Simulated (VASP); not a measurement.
# Bi2Te2Pb5S6 (P-3m1) in VASP: electric field gradients with r2SCAN

Aim: the electric field gradients of Bi2Te2Pb5S6 with r2SCAN.

Program: VASP 6.6.1. These are calculated values, not measurements. Logs are shortened: lines on timing, memory, paths and dates and some standing lists are left out, and cuts for length are marked.

## 1. The cell of the first run

The structure is trigonal, space group P-3m1 (No. 164). Conventional cell: a = 4.243 Å, b = 4.243 Å, c = 27.311 Å, α = 90.00°, β = 90.00°, γ = 120.00°. Within 4.0 Å of Bi (site symmetry 3m) lie 3 S at 3.02 Å and 3 Te at 3.04 Å. Te (site symmetry 3m) has 3 Bi at 3.04 Å and 3 Te at 3.92 Å within 4.0 Å. Within 3.9 Å of Pb (site symmetry 3m) lie 6 S at 2.98 to 2.99 Å. Within 3.9 Å of Pb (site symmetry 3m) lie 6 S at 2.99 Å. Pb (site symmetry -3m) has 6 S at 2.99 Å within 3.9 Å. Within 3.9 Å of S (site symmetry 3m) lie 3 Pb at 2.98 Å and 3 Bi at 3.02 Å. S (site symmetry 3m) has 6 Pb at 2.99 Å within 3.9 Å. Within 3.9 Å of S (site symmetry 3m) lie 6 Pb at 2.99 Å.

## 2. Electric field gradients, r2SCAN

POSCAR reads:

```
Bi2Te2Pb5S6
1.0
    4.2428200417      0.0000000000      0.0000000000
   -2.1214100209      3.6743899398      0.0000000000
    0.0000000000      0.0000000000     27.3112300000
Bi Te Pb S
2 2 5 6
Direct
    0.0000000000      0.0000000000      0.1218554466
    0.0000000000      0.0000000000      0.8781445534
    0.3333333333      0.6666666667      0.9440630937
    0.6666666667      0.3333333333      0.0559369063
    0.3333333333      0.6666666667      0.7513153965
    0.6666666667      0.3333333333      0.2486846035
    0.3333333333      0.6666666667      0.3743776452
    0.6666666667      0.3333333333      0.6256223548
    0.0000000000      0.0000000000      0.5000000000
    0.3333333333      0.6666666667      0.1862787360
    0.6666666667      0.3333333333      0.8137212640
    0.0000000000      0.0000000000      0.3116603477
    0.0000000000      0.0000000000      0.6883396523
    0.3333333333      0.6666666667      0.5627854936
    0.6666666667      0.3333333333      0.4372145064
```

INCAR.step1 reads:

```
  PREC = Accurate
  ENCUT = 520
  ISMEAR = -1
  SIGMA = 0.02
  LREAL = Auto
  LASPH = T
  NELM = 80
  NBANDS = 87
  GGA = PE
  ALGO = Normal
  EDIFF = 1E-4
  LWAVE = T
  LCHARG = F
```

INCAR.step2 reads:

```
  PREC = Accurate
  ENCUT = 520
  EDIFF = 1E-8
  ISMEAR = -1
  SIGMA = 0.02
  LREAL = Auto
  LASPH = T
  NELM = 80
  ALGO = Normal
  ISIF = 2
  LWAVE = F
  LCHARG = F
  METAGGA = R2SCAN
  LMIXTAU = T
  LEFG = T
  NBANDS = 87
  ISTART = 1
```

KPOINTS reads:

```
Automatic mesh
0
Gamma
  8 8 1
```

Potentials or basis: VASP PAW PBE potentials, release 64 (Bi_d, Te, Pb_d, S).

Run with:

```sh
> cat potpaw_PBE.64/Bi_d/POTCAR potpaw_PBE.64/Te/POTCAR potpaw_PBE.64/Pb_d/POTCAR potpaw_PBE.64/S/POTCAR > POTCAR
> cp INCAR.step1 INCAR
> mpirun -np 1 vasp_std > vasp.out
> cp INCAR.step2 INCAR
> mpirun -np 1 vasp_std > vasp.out
```

OUTCAR:

```text
PREC = Accurate
   ENCUT = 520
   EDIFF = 1E-8
   ISMEAR = -1
   LREAL = Auto
   LASPH = T
   NELM = 80
   ISIF = 2
   METAGGA = R2SCAN
   ISTART = 1

 ion  position               nearest neighbor table
   1  0.000  0.000  0.122-  10 3.02  10 3.02  10 3.02   4 3.04   4 3.04   4 3.04
   2  0.000  0.000  0.878-  11 3.02  11 3.02  11 3.02   3 3.04   3 3.04   3 3.04
   3  0.333  0.667  0.944-   2 3.04   2 3.04   2 3.04
   4  0.667  0.333  0.056-   1 3.04   1 3.04   1 3.04
   5  0.333  0.667  0.751-  11 2.98  11 2.98  11 2.98  13 2.99  13 2.99  13 2.99
   6  0.667  0.333  0.249-  10 2.98  10 2.98  10 2.98  12 2.99  12 2.99  12 2.99
   7  0.333  0.667  0.374-  12 2.99  12 2.99  12 2.99  15 2.99  15 2.99  15 2.99
   8  0.667  0.333  0.626-  13 2.99  13 2.99  13 2.99  14 2.99  14 2.99  14 2.99
   9  0.000  0.000  0.500-  14 2.99  15 2.99  15 2.99  14 2.99  15 2.99  14 2.99
  10  0.333  0.667  0.186-   6 2.98   6 2.98   6 2.98   1 3.02   1 3.02   1 3.02
  11  0.667  0.333  0.814-   5 2.98   5 2.98   5 2.98   2 3.02   2 3.02   2 3.02
  12  0.000  0.000  0.312-   7 2.99   7 2.99   7 2.99   6 2.99   6 2.99   6 2.99
  13  0.000  0.000  0.688-   8 2.99   8 2.99   8 2.99   5 2.99   5 2.99   5 2.99
  14  0.333  0.667  0.563-   9 2.99   9 2.99   9 2.99   8 2.99   8 2.99   8 2.99
  15  0.667  0.333  0.437-   9 2.99   9 2.99   9 2.99   7 2.99   7 2.99   7 2.99

  LATTYP: Found a hexagonal cell.
 ALAT       =     4.2428200417
 C/A-ratio  =     6.4370465237

  Lattice vectors:

 A1 = (   4.2428200417,   0.0000000000,   0.0000000000)
 A2 = (  -2.1214100209,   3.6743899398,   0.0000000000)
 A3 = (   0.0000000000,   0.0000000000,  27.3112300000)

Analysis of symmetry for initial positions (statically):
=====================================================================
 Subroutine PRICEL returns:
 Original cell was already a primitive cell.

 Routine SETGRP: Setting up the symmetry group for a
 hexagonal supercell.

 Subroutine GETGRP returns: Found 12 space group operations
 (whereof 12 operations were pure point group operations)
 out of a pool of 24 trial point group operations.

The static configuration has the point symmetry D_3d.

Analysis of symmetry for dynamics (positions and initial velocities):
=====================================================================
 Subroutine PRICEL returns:
 Original cell was already a primitive cell.

 Routine SETGRP: Setting up the symmetry group for a
 hexagonal supercell.

 Subroutine GETGRP returns: Found 12 space group operations
 (whereof 12 operations were pure point group operations)
 out of a pool of 24 trial point group operations.

The dynamic configuration has the point symmetry D_3d.

 Subroutine INISYM returns: Found 12 space group operations
 (whereof 12 operations are pure point group operations),
 and found     1 'primitive' translations

----------------------------------------------------------------------------------------

                                     Primitive cell

  volume of cell :     425.7759

  direct lattice vectors                    reciprocal lattice vectors
     4.242820042  0.000000000  0.000000000     0.235692297  0.136077011  0.000000000
    -2.121410021  3.674389940  0.000000000     0.000000000  0.272154022  0.000000000
     0.000000000  0.000000000 27.311230000     0.000000000  0.000000000  0.036614975

  length of vectors
     4.242820042  4.242820042 27.311230000     0.272154022  0.272154022  0.036614975

  position of ions in fractional coordinates (direct lattice)
     0.000000000  0.000000000  0.121855447
     0.000000000  0.000000000  0.878144553
     0.333333333  0.666666667  0.944063094
     0.666666667  0.333333333  0.055936906
     0.333333333  0.666666667  0.751315396
     0.666666667  0.333333333  0.248684604
     0.333333333  0.666666667  0.374377645
     0.666666667  0.333333333  0.625622355
     0.000000000  0.000000000  0.500000000
     0.333333333  0.666666667  0.186278736
     0.666666667  0.333333333  0.813721264
     0.000000000  0.000000000  0.311660348
     0.000000000  0.000000000  0.688339652
     0.333333333  0.666666667  0.562785494
     0.666666667  0.333333333  0.437214506

  ion indices of the primitive-cell ions
   primitive index   ion index
                 1           1
                 2           2
                 3           3
                 4           4
                 5           5
                 6           6
[... 81 lines left out ...]
   ISMEAR =    -1;   SIGMA  =   0.02  broadening in eV -4-tet -1-fermi 0-gaus
   EFERMI_NEDOS =   21; number of points for ismear=-14 and -15
   IALGO  =     38    algorithm
   IMIX   =      4    mixing-type and parameters
     AMIX     =   0.40;   BMIX     =  1.00
     AMIX_MAG =   1.60;   BMIX_MAG =  1.00
  volume/ion in A,a.u.               =      28.39       191.55
  Fermi-wavevector in a.u.,A,eV,Ry     =   1.151070  2.175207 18.027201  1.324962
  Thomas-Fermi vector in A             =   2.287730
   LORBIT       =      0    0 simple, 1 ext, 2 COOP (PROOUT), +10 PAW based schemes
   METAGGA = R2SCAN    functional components
   LHFCALC =     F    Hartree Fock is set to
   AEXX    =    0.0000 exact exchange contribution
   IVDW    =     0    specifies the selected vdW correction
   LEPSILON=     F    determine dielectric tensor
   LRPA    =     F    only Hartree local field effects (RPA)
 non-spin polarized calculation
  energy-cutoff  :      520.00
  volume of cell :      425.78
 maximum number of plane-waves:     11508
 NGX is ok and might be reduce to    32

 number of electron     147.9999988 magnetization

 Free energy of the ion-electron system (eV)
  ---------------------------------------------------
  ext. energy  EPLUGINS =         0.00000000
  ---------------------------------------------------
  free energy    TOTEN  =      -505.53230487 eV

  energy without entropy =     -505.53230487  energy(sigma->0) =     -505.53230487

 E-fermi :   5.7069     XC(G=0): -10.0198

 val. band max:        5.2893942285   @ k =   0.0000   0.0000   0.0000
 cond. band min:       6.2618089586   @ k =   0.0000   0.0000   0.0000
 fundamental gap:      0.9724147301
 Fermi energy:         5.7068626451

 k-point     1 :       0.0000    0.0000    0.0000
  band No.  band energies     occupation
      1     -18.3542      2.00000
      2     -18.3542      2.00000
      3     -18.3542      2.00000
      4     -18.3541      2.00000
      5     -18.3403      2.00000
      6     -18.3402      2.00000
[... 879 lines left out ...]
     85       9.0903      0.00000
     86       9.3359      0.00000
 [bands above 86 left out]

------------------------ aborting loop because EDIFF is reached ----------------------------------------

  FORCE on cell =-STRESS in cart. coord.  units (eV):
  Direction    XX          YY          ZZ          XY          YZ          ZX
  --------------------------------------------------------------------------------------
  -------------------------------------------------------------------------------------
  Total        0.1826644      0.1826644      0.3716526     -0.0000000      0.0000000     -0.0000000
  in kB        0.6873584      0.6873584      1.3985133     -0.0000000      0.0000000     -0.0000000
  external PRESSURE =       0.9244101 kB  Pullay stress =       0.0000000 kB

 VOLUME and BASIS-vectors are now :
 -----------------------------------------------------------------------------
  energy-cutoff  :      520.00
  volume of cell :      425.78
      direct lattice vectors                 reciprocal lattice vectors
     4.242820042  0.000000000  0.000000000     0.235692297  0.136077011  0.000000000
    -2.121410021  3.674389940  0.000000000     0.000000000  0.272154022  0.000000000
     0.000000000  0.000000000 27.311230000     0.000000000  0.000000000  0.036614975

 POSITION                                       TOTAL-FORCE (eV/Angst)
 -----------------------------------------------------------------------------------
      0.00000      0.00000      3.32802         0.000000      0.000000     -0.132749
      0.00000      0.00000     23.98321        -0.000000     -0.000000      0.132749
     -0.00000      2.44959     25.78352        -0.000000      0.000000     -0.210532
      2.12141      1.22480      1.52771         0.000000     -0.000000      0.210532
     -0.00000      2.44959     20.51935        -0.000000      0.000000      0.001485
      2.12141      1.22480      6.79188         0.000000     -0.000000     -0.001485
     -0.00000      2.44959     10.22471        -0.000000      0.000000      0.004410
      2.12141      1.22480     17.08652         0.000000      0.000000     -0.004410
      0.00000      0.00000     13.65561         0.000000      0.000000      0.000000
     -0.00000      2.44959      5.08750        -0.000000     -0.000000      0.034991
      2.12141      1.22480     22.22373        -0.000000      0.000000     -0.034991
      0.00000      0.00000      8.51183         0.000000      0.000000     -0.006685
      0.00000      0.00000     18.79940         0.000000      0.000000      0.006685
     -0.00000      2.44959     15.37036         0.000000      0.000000      0.003534
      2.12141      1.22480     11.94087        -0.000000      0.000000     -0.003534
 -----------------------------------------------------------------------------------
    total drift:                               -0.000000      0.000000     -0.000000

  FREE ENERGIE OF THE ION-ELECTRON SYSTEM (eV)
  ---------------------------------------------------
  free  energy   TOTEN  =      -505.5323048676 eV

  energy  without entropy=     -505.5323048675  energy(sigma->0) =     -505.53230487

 Electric field gradients (V/A^2)
---------------------------------------------------------------------
 ion       V_xx      V_yy      V_zz      V_xy      V_xz      V_yz
---------------------------------------------------------------------
   1      -0.400    -0.403     0.803    -0.002    -0.000     0.000
   2      -0.400    -0.403     0.803    -0.002    -0.000     0.000
   3      -4.309    -4.309     8.618    -0.000     0.000    -0.000
   4      -4.309    -4.309     8.618    -0.000     0.000    -0.000
   5      -1.185    -1.186     2.371    -0.000     0.000    -0.000
   6      -1.185    -1.186     2.371    -0.000     0.000    -0.000
   7      -0.583    -0.584     1.167    -0.000    -0.000     0.000
   8      -0.583    -0.584     1.167    -0.000    -0.000     0.000
   9      -0.506    -0.505     1.011     0.002     0.000    -0.000
  10      -1.129    -1.129     2.258     0.000     0.000    -0.000
  11      -1.129    -1.129     2.258     0.000     0.000    -0.000
  12       0.803     0.804    -1.607     0.001    -0.000     0.000
  13       0.803     0.804    -1.607     0.001    -0.000     0.000
  14       0.879     0.879    -1.759     0.000     0.000    -0.000
  15       0.879     0.879    -1.759     0.000     0.000    -0.000
---------------------------------------------------------------------

 Electric field gradients after diagonalization (V/A^2)
 (convention: |V_zz| > |V_xx| > |V_yy|)
----------------------------------------------------------------------
 ion       V_xx      V_yy      V_zz     asymmetry (V_yy - V_xx)/ V_zz
----------------------------------------------------------------------
   1      -0.404    -0.399     0.803       0.006
   2      -0.404    -0.399     0.803       0.006
   3      -4.309    -4.309     8.618       0.000
   4      -4.309    -4.309     8.618       0.000
   5      -1.186    -1.185     2.371       0.000
   6      -1.186    -1.185     2.371       0.000
   7      -0.584    -0.583     1.167       0.001
   8      -0.584    -0.583     1.167       0.001
   9      -0.507    -0.504     1.011       0.003
  10      -1.129    -1.129     2.258       0.000
  11      -1.129    -1.129     2.258       0.000
  12       0.804     0.803    -1.607       0.001
  13       0.804     0.803    -1.607       0.001
  14       0.880     0.879    -1.759       0.000
  15       0.880     0.879    -1.759       0.000
----------------------------------------------------------------------

           NMR quadrupolar parameters

 Cq : quadrupolar parameter    Cq=e*Q*V_zz/h
 eta: asymmetry parameters     (V_yy - V_xx)/ V_zz
 Q  : nuclear electric quadrupole moment in mb (millibarn)
----------------------------------------------------------------------
 ion       Cq(MHz)       eta       Q (mb)
----------------------------------------------------------------------
   1       0.002       0.006       1.000
   2       0.002       0.006       1.000
   3       0.021       0.000       1.000
   4       0.021       0.000       1.000
   5       0.006       0.000       1.000
   6       0.006       0.000       1.000
   7       0.003       0.001       1.000
   8       0.003       0.001       1.000
   9       0.002       0.003       1.000
  10       0.005       0.000       1.000
  11       0.005       0.000       1.000
  12      -0.004       0.001       1.000
  13      -0.004       0.001       1.000
  14      -0.004       0.000       1.000
  15      -0.004       0.000       1.000
----------------------------------------------------------------------
```

Run time: 25 min. Hardware: 1 thread of Intel Xeon 6975P-C (Granite Rapids), shared host; peak memory 0.68 GiB.

Results:

```
Free energy                             : -505.5323 eV
Pressure                                : 0.1 GPa
Largest force                           : 0.211 eV/Å
Band gap on the k mesh                  : 0.97 eV
Largest electric field gradient by atom : Bi +0.8; Te +8.6; Pb +2.4, +1.2, +1.0 (each value once); S +2.3, -1.6, -1.8 (each value once) V/Å²
```

Forces in eV/Å, atoms in the order of the input:
```
Bi   0.000  0.000 -0.133
Bi   0.000  0.000  0.133
Te   0.000  0.000 -0.211
Te   0.000  0.000  0.211
Pb   0.000  0.000  0.001
Pb   0.000  0.000 -0.001
Pb   0.000  0.000  0.004
Pb   0.000  0.000 -0.004
Pb   0.000  0.000  0.000
S    0.000  0.000  0.035
S    0.000  0.000 -0.035
S    0.000  0.000 -0.007
S    0.000  0.000  0.007
S    0.000  0.000  0.004
S    0.000  0.000 -0.004
```

Electric field gradients, principal values (V/Å²):
```tsv
atom	least	middle	greatest (by size)
1 Bi	-0.399	-0.404	0.803
2 Bi	-0.399	-0.404	0.803
3 Te	-4.309	-4.309	8.618
4 Te	-4.309	-4.309	8.618
5 Pb	-1.185	-1.186	2.371
6 Pb	-1.185	-1.186	2.371
7 Pb	-0.583	-0.584	1.167
8 Pb	-0.583	-0.584	1.167
9 Pb	-0.504	-0.507	1.011
10 S	-1.129	-1.129	2.258
11 S	-1.129	-1.129	2.258
12 S	0.803	0.804	-1.607
13 S	0.803	0.804	-1.607
14 S	0.879	0.880	-1.759
15 S	0.879	0.880	-1.759
```

Caveat: without QUAD_EFG the Cq values of the log hold for a quadrupole moment of 1 mb, not for the nuclei; the PAW data sets were made with another functional, which shifts forces and pressure a little; spin-orbit coupling is left out, which moves the levels of the heavy elements. A k mesh can miss the band edges.
